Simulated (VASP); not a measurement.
# Au (P6_3/mmc) in VASP: a series of runs, part 2 of 2

VASP 6.6.1.

**5. Single point, PBE (17.42 Å³/atom)**

This run uses another cell than the first one, of 17.42 Å³/atom.

Input file INCAR:

```
PREC = Accurate
ENCUT = 520
EDIFF = 1E-7
ISMEAR = -1
SIGMA = 0.05
LREAL = F
LASPH = T
NELM = 100
ALGO = Normal
ISIF = 2
LWAVE = F
LCHARG = F
GGA = PE
NBANDS = 18
```

Input file KPOINTS:

```
Automatic mesh
0
Gamma
  18 18 10
```

Input file POSCAR:

```
Au
1.0
    2.8805363263      0.0000000000      0.0000000000
   -1.4402681632      2.4946176351      0.0000000000
    0.0000000000      0.0000000000      4.8472473353
Au
2
Direct
    0.3333333333      0.6666666667      0.7500000000
    0.6666666667      0.3333333333      0.2500000000
```

Potentials or basis: VASP PAW PBE potentials, release 64 (Au).

Launch:

```
> cat potpaw_PBE.64/Au/POTCAR > POTCAR
> mpirun -np 1 vasp_std > vasp.out
```

OUTCAR:

```text
PREC = Accurate
   ENCUT = 520
   EDIFF = 1E-7
   ISMEAR = -1
   LREAL = F
   LASPH = T
   NELM = 100
   ISIF = 2
   GGA = PE

 ion  position               nearest neighbor table
   1  0.333  0.667  0.750-   2 2.94   2 2.94   2 2.94   2 2.94   2 2.94   2 2.94
   2  0.667  0.333  0.250-   1 2.94   1 2.94   1 2.94   1 2.94   1 2.94   1 2.94

  LATTYP: Found a hexagonal cell.
 ALAT       =     2.8805363263
 C/A-ratio  =     1.6827586207

  Lattice vectors:

 A1 = (   2.8805363263,   0.0000000000,   0.0000000000)
 A2 = (  -1.4402681632,   2.4946176351,   0.0000000000)
 A3 = (   0.0000000000,   0.0000000000,   4.8472473353)

Analysis of symmetry for initial positions (statically):
=====================================================================
 Subroutine PRICEL returns:
 Original cell was already a primitive cell.

 Routine SETGRP: Setting up the symmetry group for a
 hexagonal supercell.

 Subroutine GETGRP returns: Found 24 space group operations
 (whereof 12 operations were pure point group operations)
 out of a pool of 24 trial point group operations.

The static configuration has the point symmetry D_3d.
[... 161 lines left out ...]
  energy without entropy =       -6.40210447  energy(sigma->0) =       -6.40588593

 E-fermi :   9.0865     XC(G=0): -12.5860

 val. band max:        9.0751135544   @ k =   0.2778   0.2222   0.2000
 cond. band min:       9.0943399366   @ k =   0.2222   0.1111   0.3000
 fundamental gap:      0.0192263822
 Fermi energy:         9.0864911436

 k-point     1 :       0.0000    0.0000    0.0000
  band No.  band energies     occupation
      1      -0.5133      2.00000
      2       1.9039      2.00000
      3       4.3542      2.00000
      4       4.6368      2.00000
      5       4.6368      2.00000
      6       4.9345      2.00000
[... 481 lines left out ...]
      5       4.8437      2.00000
      6       4.9619      2.00000
[... 10 lines left out ...]
     17      21.1405      0.00000
     18      23.7182      0.00000

 [... further k-points ...]

------------------------ aborting loop because EDIFF is reached ----------------------------------------

  FORCE on cell =-STRESS in cart. coord.  units (eV):
  Direction    XX          YY          ZZ          XY          YZ          ZX
  --------------------------------------------------------------------------------------
  -------------------------------------------------------------------------------------
  Total        1.0967540      1.0967540      0.9707687     -0.0000000      0.0000000     -0.0000000
  in kB       50.4483877     50.4483877     44.6533253     -0.0000000      0.0000000     -0.0000000
  external PRESSURE =      48.5167002 kB  Pullay stress =       0.0000000 kB

 VOLUME and BASIS-vectors are now :
 -----------------------------------------------------------------------------
  energy-cutoff  :      520.00
  volume of cell :       34.83
      direct lattice vectors                 reciprocal lattice vectors
     2.880536326  0.000000000  0.000000000     0.347157573  0.200431518  0.000000000
    -1.440268163  2.494617635  0.000000000     0.000000000  0.400863036  0.000000000
     0.000000000  0.000000000  4.847247335     0.000000000  0.000000000  0.206302656

 POSITION                                       TOTAL-FORCE (eV/Angst)
 -----------------------------------------------------------------------------------
     -0.00000      1.66308      3.63544        -0.000000     -0.000000      0.000000
      1.44027      0.83154      1.21181         0.000000      0.000000      0.000000
 -----------------------------------------------------------------------------------
    total drift:                               -0.000000      0.000000     -0.000000

  FREE ENERGIE OF THE ION-ELECTRON SYSTEM (eV)
  ---------------------------------------------------
  free  energy   TOTEN  =        -6.4096673892 eV

  energy  without entropy=       -6.4021044735  energy(sigma->0) =       -6.40588593
```

stdout:

```text
POSCAR found type information on POSCAR Au
 POSCAR found :  1 types and       2 ions
 scaLAPACK will be used
 LDA part: xc-table for (Slater+PW92), standard interpolation
 POSCAR, INCAR and KPOINTS ok, starting setup
 FFT: planning ... GRIDC
 FFT: planning ... GRID_SOFT
 FFT: planning ... GRID
 WAVECAR not read
 entering main loop
```

Run time: 34 s. Hardware: 1 thread of Intel Xeon 6975P-C (Granite Rapids), shared host; peak memory 0.24 GiB.

What came out:

```yaml
Free_energy: -6.4097 eV
Pressure: 4.9 GPa
Band_gap_on_the_k_mesh: zero (bands 11 and 12 overlap by 6.83 eV)
```

Caveat: the cell stands under pressure; spin-orbit coupling is left out, which moves the levels of the heavy elements.

**6. Single point, PBE (z stretched by -2 %, then relaxed in part)**

Input file INCAR:

```
  PREC = Accurate
  ENCUT = 520
  EDIFF = 1E-7
  ISMEAR = -1
  SIGMA = 0.05
  LREAL = False
  LASPH = True
  NELM = 60
  ALGO = Normal
  ISIF = 2
  LWAVE = False
  LCHARG = False
  GGA = PE
  NBANDS = 18
```

Input file KPOINTS:

```
regular mesh
0
Gamma
  18 18 10
```

Input file POSCAR:

```
Au
1.0
    2.9000000000      0.0000000000      0.0000000000
   -1.4500000000      2.5114736710      0.0000000000
    0.0000000000      0.0000000000      4.7824000000
Au
2
Direct
    0.3333333333      0.6666666667      0.7500000000
    0.6666666667      0.3333333333      0.2500000000
```

Potentials or basis: VASP PAW PBE potentials, release 64 (Au).

Launch:

```
> cat potpaw_PBE.64/Au/POTCAR > POTCAR
> mpirun -np 1 vasp_std > vasp.out
```

Wall time 34 s (1 thread of Intel Xeon 6975P-C (Granite Rapids), shared host); peak memory 0.24 GiB.

It converged, with:

```yaml
Free_energy: -6.4092 eV
Pressure: 4.8 GPa
Band_gap_on_the_k_mesh: zero (bands 11 and 12 overlap by 6.79 eV)
```

Stress tensor (GPa, compression positive):
```
4.45 0.00 0.00
0.00 4.45 0.00
0.00 0.00 5.38
```

Levels at points of the mesh, in eV from the Fermi level:
```tsv
k point	band 8	band 9	band 10	band 11	band 12	band 13	band 14	band 15
(0.00, 0.00, 0.00)	-3.54	-3.54	-2.13	-2.13	-0.87	2.85	14.54	16.06
(0.50, 0.00, 0.00)	-1.89	-1.86	-1.69	0.36	1.48	5.87	7.36	7.37
(0.00, 0.00, 0.50)	-4.48	-2.58	-2.58	-2.58	-2.58	10.94	10.94	14.83
(0.50, 0.00, 0.50)	-2.34	-1.77	-1.77	0.53	0.53	3.87	3.87	13.45
```

Caveat: the cell differs from its parent crystal (z stretched by -2 %, then relaxed in part); the cell stands under pressure; spin-orbit coupling is left out, which moves the levels of the heavy elements.

**7. Overview**

| cell | gap on the mesh (eV) | pressure (GPa) |
| --- | --- | --- |
| a = 2.841, b = 2.841, c = 4.780 Å, angles 90.0, 90.0, 120.0°, 2 atoms | none | 12.5 |
| a = 2.861, b = 2.861, c = 4.814 Å, angles 90.0, 90.0, 120.0°, 2 atoms | none | 8.4 |
| a = 2.900, b = 2.900, c = 4.734 Å, angles 90.0, 90.0, 120.0°, 2 atoms | none | 6.5 |
| a = 2.881, b = 2.881, c = 4.847 Å, angles 90.0, 90.0, 120.0°, 2 atoms | none | 4.9 |
| a = 2.900, b = 2.900, c = 4.782 Å, angles 90.0, 90.0, 120.0°, 2 atoms | none | 4.8 |

Alike in all rows: task single point; level PBE; potentials or basis VASP PAW PBE potentials, release 64 (Au); no spin polarisation; k mesh 18 × 18 × 10; cutoff (eV) 520; smearing fermi-dirac 0.05 eV.

Caveats: the cell stands under pressure; spin-orbit coupling is left out, which moves the levels of the heavy elements.

Absolute energies hang on the potentials; compare differences alone.

The gap in the log of VASP goes by the Fermi energy; the results here count the filled bands.